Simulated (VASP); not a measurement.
**C: relaxation of cell and atoms with PBE**

The system is C.

```
C
1.0
     0.00000    1.78337    1.78337
     1.78337    0.00000    1.78337
     1.78337    1.78337    0.00000
C
2
Direct
  0.00000 0.00000 0.00000
  0.25000 0.25000 0.25000
```

```json
{
  "Program": "VASP 6.6.1",
  "Task": "relaxation of cell and atoms",
  "Functional": "PBE",
  "Potentials or basis": "VASP PAW PBE potentials, release 64 (C)",
  "Cutoff": "600 eV",
  "k mesh": "12 × 12 × 12",
  "Occupations": "gaussian, width 0.01 eV",
  "Spin": "no spin polarisation",
  "Dipole correction": "no",
  "Further INCAR settings": "ALGO = Normal; EDIFF = 1e-07; IBRION = 2; EDIFFG = -0.01; NSW = 80; ISIF = 3"
}
```

```
Relaxed volume                        : 5.69 Å³/atom
Relaxed cell                          : a = 2.525 Å, b = 2.525 Å, c = 2.525 Å, α = 60.00°, β = 60.00°, γ = 60.00°
Space group after relaxing (to 0.1 Å) : Fd-3m (No. 227)
Energy gained by relaxing             : 0.1 meV/atom
Ionic steps                           : 3
Pressure after relaxing               : 0.0 GPa
Band gap on the k mesh                : 4.14 eV (least direct gap 5.58 eV)
```

The path:
```csv
step,energy change (eV),largest force (eV/Å),pressure (GPa),volume (Å³)
1,0.0000,0.0000,1.78,11.34
2,0.0001,0.0000,-2.15,11.45
3,-0.0003,0.0000,0.01,11.39
```

Final structure:
```cif
data_structure
_symmetry_space_group_name_H-M 'P 1'
_symmetry_Int_Tables_number 1
_cell_length_a 2.5255
_cell_length_b 2.5255
_cell_length_c 2.5255
_cell_angle_alpha 60.000
_cell_angle_beta 60.000
_cell_angle_gamma 60.000
_cell_volume 11.39
loop_
_atom_site_label
_atom_site_type_symbol
_atom_site_fract_x
_atom_site_fract_y
_atom_site_fract_z
_atom_site_occupancy
C1 C 0.00000 0.00000 0.00000 1
C2 C 0.25000 0.25000 0.25000 1
```

Levels at points of the mesh, in eV from the valence-band top:
```
           k point  band 2  band 3  band 4  band 5  band 6  band 7
(0.00, 0.00, 0.00)    0.00    0.00    0.00    5.58    5.58    5.58
(0.50, 0.00, 0.00)  -13.33   -2.79   -2.79    8.44    8.44    8.79
(0.50, 0.50, 0.00)  -12.74   -6.27   -6.27    4.75    4.75   16.74
```

Run time: 8.1 s on 1 thread of Intel(R) Xeon(R) Platinum 8375C CPU @ 2.90GHz (Ice Lake), with other jobs on the host, peak memory 0.12 GiB.

A k mesh can miss the band edges. PBE usually gives volumes a little too large and moduli too small.
